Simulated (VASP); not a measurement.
# Er (Fm-3m) in VASP: single point with PBE

Aim: the single point of Er with PBE.

All numbers are computed with VASP 6.6.1; they aren't measurements. Logs are shortened: lines on timing, memory, paths and dates and some standing lists are left out, and cuts for length are marked.

### 1 The cell of the first run

It takes space group Fm-3m (No. 225, cubic). Conventional cell: a = 5.122 Å, b = 5.122 Å, c = 5.122 Å, α = 90.00°, β = 90.00°, γ = 90.00°. Er (site symmetry m-3m) has 12 Er at 3.62 Å within 4.8 Å.

This isn't the form of Er at room conditions, which is hcp.

### 2 Single point, PBE

INCAR

```
SYSTEM = Er
ALGO = All ; EDIFF = 1E-6
ENCUT = 690 ; GGA = PE
GGA_COMPAT = .False. ; ISEARCH = 1
ISIF = 2 ; ISMEAR = 0
KPAR = 4 ; LASPH = .True.
LCHARG = .True. ; LMAXMIX = 6
LREAL = .False. ; LVHAR = .True.
LWAVE = .False. ; NBANDS = 17
NELM = 300 ; PREC = Accurate
SIGMA = 0.05
```

KPOINTS

```
k-points
0
Gamma
  14 14 14
  0 0 0
```

POSCAR

```
Er
1.0
    0.0000000000      2.5609923835      2.5609923835
    2.5609923835      0.0000000000      2.5609923835
    2.5609923835      2.5609923835      0.0000000000
Er
1
Direct
    0.0000000000      0.0000000000      0.0000000000
```

Potentials or basis: VASP PAW PBE potentials, release 64 (Er).

On the command line:

```bash
$ cat potpaw_PBE.64/Er/POTCAR > POTCAR
$ mpirun -np 4 vasp_std > vasp.out
```

OUTCAR:

```text
SYSTEM = Er
   EDIFF = 1E-6
   ENCUT = 690
   GGA = PE
   ISIF = 2
   ISMEAR = 0
   LASPH = .True.
   LREAL = .False.
   NELM = 300
   PREC = Accurate

 ion  position               nearest neighbor table
   1  0.000  0.000  0.000-

  LATTYP: Found a face centered cubic cell.
 ALAT       =     5.1219847670

  Lattice vectors:

 A1 = (   0.0000000000,   2.5609923835,   2.5609923835)
 A2 = (   2.5609923835,   0.0000000000,   2.5609923835)
 A3 = (   2.5609923835,   2.5609923835,   0.0000000000)

Analysis of symmetry for initial positions (statically):
=====================================================================
 Subroutine PRICEL returns:
 Original cell was already a primitive cell.

 Routine SETGRP: Setting up the symmetry group for a
 face centered cubic supercell.

 Subroutine GETGRP returns: Found 48 space group operations
 (whereof 48 operations were pure point group operations)
 out of a pool of 48 trial point group operations.

The static configuration has the point symmetry O_h .

Analysis of symmetry for dynamics (positions and initial velocities):
=====================================================================
 Subroutine PRICEL returns:
 Original cell was already a primitive cell.

 Routine SETGRP: Setting up the symmetry group for a
 face centered cubic supercell.

 Subroutine GETGRP returns: Found 48 space group operations
 (whereof 48 operations were pure point group operations)
 out of a pool of 48 trial point group operations.

The dynamic configuration has the point symmetry O_h .

 Subroutine INISYM returns: Found 48 space group operations
 (whereof 48 operations are pure point group operations),
 and found     1 'primitive' translations

----------------------------------------------------------------------------------------

                                     Primitive cell

  volume of cell :      33.5935

  direct lattice vectors                    reciprocal lattice vectors
     0.000000000  2.560992383  2.560992383    -0.195236816  0.195236816  0.195236816
     2.560992383  0.000000000  2.560992383     0.195236816 -0.195236816  0.195236816
     2.560992383  2.560992383  0.000000000     0.195236816  0.195236816 -0.195236816

  length of vectors
     3.621790162  3.621790162  3.621790162     0.338160086  0.338160086  0.338160086

  position of ions in fractional coordinates (direct lattice)
     0.000000000  0.000000000  0.000000000

  ion indices of the primitive-cell ions
   primitive index   ion index
                 1           1

----------------------------------------------------------------------------------------

 KPOINTS: k-points

Automatic generation of k-mesh.
 Grid dimensions read from file:
 generate k-points for:   14   14   14

 Generating k-lattice:

  Cartesian coordinates                     Fractional coordinates (reciprocal lattice)
    -0.013945487  0.013945487  0.013945487     0.071428571  0.000000000  0.000000000
     0.013945487 -0.013945487  0.013945487     0.000000000  0.071428571  0.000000000
     0.013945487  0.013945487 -0.013945487     0.000000000  0.000000000  0.071428571

  Length of vectors
     0.024154292  0.024154292  0.024154292

  Shift w.r.t. Gamma in fractional coordinates (k-lattice)
     0.000000000  0.000000000  0.000000000

 Subroutine IBZKPT returns following result:
 ===========================================

 Found    104 irreducible k-points:

 Following reciprocal coordinates:
            Coordinates               Weight
  0.000000  0.000000  0.000000      1.000000
  0.071429  0.000000  0.000000      8.000000
  0.142857  0.000000  0.000000      8.000000
  0.214286  0.000000  0.000000      8.000000
  0.285714  0.000000  0.000000      8.000000
  0.357143  0.000000  0.000000      8.000000
[... 16 lines left out ...]
  0.214286  0.142857  0.000000     24.000000
  0.285714  0.142857  0.000000     24.000000
 [... further k-points ...]
   k-points           NKPTS =    104   k-points in BZ     NKDIM =    104   number of bands    NBANDS=     17
   number of dos      NEDOS =    301   number of ions     NIONS =      1
   total plane-waves  NPLWV =  32768
   dimension x,y,z NGX =    32 NGY =   32 NGZ =   32
   dimension x,y,z NGXF=    64 NGYF=   64 NGZF=   64
   ions per type =               1
   NGX,Y,Z   is equivalent  to a cutoff of  14.69, 14.69, 14.69 a.u.
   NGXF,Y,Z  is equivalent  to a cutoff of  29.38, 29.38, 29.38 a.u.
 SYSTEM =  Er
   PREC   = accura    normal or accurate (medium, high low for compatibility)
   ISTART =      0    job   : 0-new  1-cont  2-samecut
   ICHARG =      2    charge: 1-file 2-atom 10-const
   ISPIN  =      1    spin polarized calculation?
   LNONCOLLINEAR =      F non collinear calculations
   LSORBIT =      F    spin-orbit coupling
   LASPH  =      T    aspherical Exc in radial PAW
   ENCUT  =  690.0 eV  50.71 Ry    7.12 a.u.   7.76  7.76  7.76*2*pi/ulx,y,z
   NELM   =    300;   NELMIN=  2; NELMDL= -5     # of ELM steps
   EDIFF  = 0.1E-05   stopping-criterion for ELM
   LREAL  =      F    real-space projection
   EDIFFG = 0.1E-04   stopping-criterion for IOM
   NSW    =      0    number of steps for IOM
   IBRION =     -1    ionic relax: 0-MD 1-quasi-New 2-CG
   NFREE  =      0    steps in history (QN), initial steepest desc. (CG)
   ISIF   =      2    stress and relaxation
   ISYM   =      2    0-nonsym 1-usesym 2-fastsym
   POTIM  = 0.5000    time-step for ionic-motion
   TEBEG  =    0.0;   TEEND  =   0.0 temperature during run
   PSTRESS=    0.0 pullay stress
   NELECT =      22.0000    total number of electrons
   NUPDOWN=      -1.0000    fix difference up-down
   EMIN   =  10.00;   EMAX   =-10.00  energy-range for DOS
   EFERMI =   0.00;   METHOD = LEGACY
   ISMEAR =     0;   SIGMA  =   0.05  broadening in eV -4-tet -1-fermi 0-gaus
   EFERMI_NEDOS =   21; number of points for ismear=-14 and -15
   IALGO  =     58    algorithm
   IMIX   =      4    mixing-type and parameters
     AMIX     =   0.40;   BMIX     =  1.00
     AMIX_MAG =   1.60;   BMIX_MAG =  1.00
  volume/ion in A,a.u.               =      33.59       226.70
  Fermi-wavevector in a.u.,A,eV,Ry     =   1.421666  2.686558 27.499183  2.021133
  Thomas-Fermi vector in A             =   2.542451
   LORBIT       =      0    0 simple, 1 ext, 2 COOP (PROOUT), +10 PAW based schemes
   GGA     = PE    functional components
   LHFCALC =     F    Hartree Fock is set to
   AEXX    =    0.0000 exact exchange contribution
   IVDW    =     0    specifies the selected vdW correction
   LEPSILON=     F    determine dielectric tensor
   LRPA    =     F    only Hartree local field effects (RPA)
 non-spin polarized calculation
 Gauss-broadening in eV      SIGMA  =   0.05
  energy-cutoff  :      690.00
  volume of cell :       33.59
 maximum number of plane-waves:      1411
   NGX = 15   NGY = 15   NGZ = 15

 number of electron      21.9999996 magnetization

 Free energy of the ion-electron system (eV)
  ---------------------------------------------------
  ext. energy  EPLUGINS =         0.00000000
  ---------------------------------------------------
  free energy    TOTEN  =        -3.83012601 eV

  energy without entropy =       -3.77567156  energy(sigma->0) =       -3.80289878

 E-fermi :   1.9845     XC(G=0):  -9.7243

 val. band max:        1.9809774605   @ k =  -0.3571   0.3571   0.1429
 cond. band min:       1.9812314121   @ k =  -0.3571   0.3571   0.0714
 fundamental gap:      0.0002539516
 Fermi energy:         1.9844967665

 k-point     1 :       0.0000    0.0000    0.0000
  band No.  band energies     occupation
      1     -46.1753      2.00000
      2     -20.3052      2.00000
      3     -20.3052      2.00000
      4     -20.3052      2.00000
      5      -2.9072      2.00000
      6       1.7726      2.00000
[... 9 lines left out ...]
     16       7.2170      0.00000
     17       7.2167      0.00000

 k-point     2 :       0.0714    0.0000    0.0000
  band No.  band energies     occupation
      1     -46.1736      2.00000
      2     -20.3331      2.00000
      3     -20.3087      2.00000
      4     -20.3087      2.00000
      5      -2.7753      2.00000
      6       1.7729      2.00000
[... 9 lines left out ...]
     16       7.1340      0.00000
     17       7.1339      0.00000

 k-point     3 :       0.1429    0.0000    0.0000
  band No.  band energies     occupation
      1     -46.1689      2.00000
      2     -20.4102      2.00000
      3     -20.3186      2.00000
      4     -20.3186      2.00000
      5      -2.3942      2.00000
      6       1.7747      2.00000
[... 9 lines left out ...]
     16       6.9842      0.00000
     17       6.9842      0.00000

 k-point     4 :       0.2143    0.0000    0.0000
  band No.  band energies     occupation
      1     -46.1622      2.00000
      2     -20.5194      2.00000
      3     -20.3328      2.00000
      4     -20.3328      2.00000
      5      -1.8090      2.00000
      6       1.7804      2.00000
[... 9 lines left out ...]
     16       7.0218      0.00000
     17       7.0218      0.00000

 k-point     5 :       0.2857    0.0000    0.0000
  band No.  band energies     occupation
      1     -46.1546      2.00000
      2     -20.6375      2.00000
      3     -20.3484      2.00000
      4     -20.3484      2.00000
      5      -1.1007      2.00000
      6       1.7913      2.00000
[... 9 lines left out ...]
     16       7.4207      0.00000
     17       7.4207      0.00000

 k-point     6 :       0.3571    0.0000    0.0000
  band No.  band energies     occupation
      1     -46.1478      2.00000
      2     -20.7414      2.00000
      3     -20.3625      2.00000
      4     -20.3625      2.00000
      5      -0.3987      2.00000
      6       1.7890      2.00000
[... 9 lines left out ...]
     16       8.0597      0.00000
     17       8.0520      0.00000

 k-point     7 :       0.4286    0.0000    0.0000
  band No.  band energies     occupation
      1     -46.1431      2.00000
      2     -20.8119      2.00000
      3     -20.3722      2.00000
      4     -20.3722      2.00000
      5       0.1222      2.00000
      6       1.7745      2.00000
[... 9 lines left out ...]
     16       8.6645      0.00000
     17       9.0769      0.00000

 k-point     8 :       0.5000    0.0000    0.0000
  band No.  band energies     occupation
      1     -46.1414      2.00000
      2     -20.8368      2.00000
      3     -20.3757      2.00000
      4     -20.3757      2.00000
      5       0.3123      2.00000
      6       1.7669      2.00000
[... 9 lines left out ...]
     16       8.9379      0.00000
     17       8.9636      0.00000
[... 203 lines left out ...]
      1     -46.1585      2.00000
      2     -20.5622      2.00000
      3     -20.3634      2.00000
      4     -20.3319      2.00000
      5      -1.4756      2.00000
      6       1.7845      2.00000
[... 9 lines left out ...]
     16       6.6395      0.00000
     17       7.5864      0.00000

 k-point    20 :      -0.1429    0.0714    0.0000
  band No.  band energies     occupation
      1     -46.1656      2.00000
      2     -20.4538      2.00000
      3     -20.3442      2.00000
      4     -20.3183      2.00000
      5      -2.1090      2.00000
      6       1.7765      2.00000
[... 9 lines left out ...]
     16       6.5647      0.00000
     17       7.2825      0.00000

 k-point    21 :      -0.0714    0.0714    0.0000
  band No.  band energies     occupation
      1     -46.1709      2.00000
      2     -20.3714      2.00000
      3     -20.3247      2.00000
      4     -20.3100      2.00000
      5      -2.5601      2.00000
      6       1.7736      2.00000
[... 9 lines left out ...]
     16       6.8394      0.00000
     17       7.2065      0.00000

 k-point    22 :       0.1429    0.1429    0.0000
  band No.  band energies     occupation
      1     -46.1668      2.00000
      2     -20.4075      2.00000
      3     -20.3415      2.00000
      4     -20.3415      2.00000
      5      -2.2241      2.00000
      6       1.7745      2.00000
[... 9 lines left out ...]
     16       6.1355      0.00000
     17       7.4973      0.00000

 k-point    23 :       0.2143    0.1429    0.0000
  band No.  band energies     occupation
      1     -46.1618      2.00000
      2     -20.4783      2.00000
      3     -20.3595      2.00000
      4     -20.3553      2.00000
      5      -1.7889      2.00000
      6       1.7774      2.00000
[... 9 lines left out ...]
     16       5.9725      0.00000
     17       7.6350      0.00000

 k-point    24 :       0.2857    0.1429    0.0000
  band No.  band energies     occupation
      1     -46.1552      2.00000
      2     -20.5749      2.00000
      3     -20.3773      2.00000
      4     -20.3719      2.00000
      5      -1.1758      2.00000
      6       1.7857      2.00000
[... 9 lines left out ...]
     16       6.4612      0.00000
     17       7.9181      0.00000

 [... further k-points ...]

------------------------ aborting loop because EDIFF is reached ----------------------------------------

  FORCE on cell =-STRESS in cart. coord.  units (eV):
  Direction    XX          YY          ZZ          XY          YZ          ZX
  --------------------------------------------------------------------------------------
  -------------------------------------------------------------------------------------
  Total       -0.0472626     -0.0472626     -0.0472626      0.0000000      0.0000000      0.0000000
  in kB       -2.2541019     -2.2541019     -2.2541019      0.0000000      0.0000000      0.0000000
  external PRESSURE =      -2.2541019 kB  Pullay stress =       0.0000000 kB

 VOLUME and BASIS-vectors are now :
 -----------------------------------------------------------------------------
  energy-cutoff  :      690.00
  volume of cell :       33.59
      direct lattice vectors                 reciprocal lattice vectors
     0.000000000  2.560992383  2.560992383    -0.195236816  0.195236816  0.195236816
     2.560992383  0.000000000  2.560992383     0.195236816 -0.195236816  0.195236816
     2.560992383  2.560992383  0.000000000     0.195236816  0.195236816 -0.195236816

 POSITION                                       TOTAL-FORCE (eV/Angst)
 -----------------------------------------------------------------------------------
      0.00000      0.00000      0.00000         0.000000     -0.000000     -0.000000
 -----------------------------------------------------------------------------------
    total drift:                                0.000000      0.000000     -0.000000

  FREE ENERGIE OF THE ION-ELECTRON SYSTEM (eV)
  ---------------------------------------------------
  free  energy   TOTEN  =        -3.8301260139 eV

  energy  without entropy=       -3.7756690928  energy(sigma->0) =       -3.80289755
```

Wall time 89 s (4 MPI ranks of Intel Xeon Platinum 8259CL at 2.50GHz (Skylake/Cascade Lake), shared host); peak memory 0.32 GiB.

Results:

```yaml
Free_energy: -3.8301 eV
Pressure: -0.2 GPa
Band_gap_on_the_k_mesh: zero (bands 11 and 12 overlap by 0.07 eV)
```

Caveat: spin-orbit coupling is left out, which moves the levels of the heavy elements; semilocal functionals describe open f shells poorly, which spoils levels, moments and volumes.
